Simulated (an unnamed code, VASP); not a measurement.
**One calculation of Ge5P, two programs**

File INCAR:

```
SYSTEM = Ge5P
PREC = Accurate
ENCUT = 520
EDIFF = 1E-7
ISMEAR = 0
SIGMA = 0.1
LREAL = .FALSE.
LASPH = .TRUE.
NELM = 60
ALGO = Normal
ISIF = 2
LWAVE = .FALSE.
LCHARG = .FALSE.
GGA = PE
NBANDS = 46
```

File KPOINTS:

```
regular mesh
0
G
  4 4 4
  0 0 0
```

The input POSCAR:

```
Ge5P
1.0
   -3.0960945800      3.0960945800      3.4069924600
    3.0960945800     -3.0960945800      3.4069924600
    3.0960945800      3.0960945800     -3.4069924600
Ge P
5 1
Direct
    0.7365215300      0.7365215300      0.4730430600
    0.2634784700      0.2634784700      0.5269569400
    0.7365215300      0.2634784700      0.0000000000
    0.2634784700      0.7365215300      0.0000000000
    0.5000000000      0.5000000000      0.0000000000
    0.0000000000      0.0000000000      0.0000000000
```

Input for the unnamed code:

```yaml
crystal:
  lattice:
    - [-3.09609458, 3.09609458, 3.40699246]
    - [3.09609458, -3.09609458, 3.40699246]
    - [3.09609458, 3.09609458, -3.40699246]
  atoms:
    - { symbol: Ge, position: [0.73652153, 0.73652153, 0.47304306] }
    - { symbol: Ge, position: [0.26347847, 0.26347847, 0.52695694] }
    - { symbol: Ge, position: [0.73652153, 0.26347847, 0.0] }
    - { symbol: Ge, position: [0.26347847, 0.73652153, 0.0] }
    - { symbol: Ge, position: [0.5, 0.5, 0.0] }
    - { symbol: P, position: [0.0, 0.0, 0.0] }
basis:
  ecutwfc: 420
kpoints:
  mp_grid: { grid: [4, 4, 4] }
hamiltonian:
  xc: pbe
scf:
  occupations: { method: gaussian, width: 0.1 }
  lower_state_search: "off"
output:
  forces: true
  stress: true
  eigenvalues: true
```

Alike in both runs: task single point; functional PBE; k mesh 4 × 4 × 4; occupations gaussian, width 0.1 eV; no spin polarisation.

|  | VASP | unnamed code |
| --- | --- | --- |
| version | VASP 6.6.1 | unnamed code |
| potentials or method | VASP PAW PBE potentials, release 64 (Ge_d, P) | scalar-relativistic, plane waves, PAW |
| plane-wave cutoff (eV) | 520 | 420 |
| valence electrons in the cell | 75 | 75 |

|  | VASP | unnamed code | unnamed code less VASP |
| --- | --- | --- | --- |
| gap on the k mesh at the Fermi level (eV) | none | none | - |
| pressure (GPa) | 23.4 | 23.5 | +0.04 |
| traceless stress, the component that is largest in VASP (GPa) | -24.33 | -24.36 | -0.030 |
| rms of the force components (eV/Å) | 2.611 | 2.596 | -0.0152 |

Atom by atom the forces differ by 0.015 eV/Å (rms over components). A gap of «none» marks a metal or a gap that the smearing closes. With one functional, cell and mesh, what is left measures potentials, basis and numerics.

Run times:

|  | unnamed code | VASP |
| --- | --- | --- |
| wall time | 11 s | not given |
| run on | 1 thread | 1 core |
| processor | Intel Xeon at 2.5 GHz (Skylake/Cascade Lake) | virtual AMD Turin |
| launch command | `dft run input.yaml --threads 1 --pin off --max-ram 2560MiB --backend cpu --events-out ev --progress --plain --runs-dir out` | `mpirun -np 1 vasp_std > vasp.out` |

Each time is that of a single run on a shared host, so it is rough. A run may also have computed things that aren't shown. The unnamed code was a development build. These times show the scale of the cost.
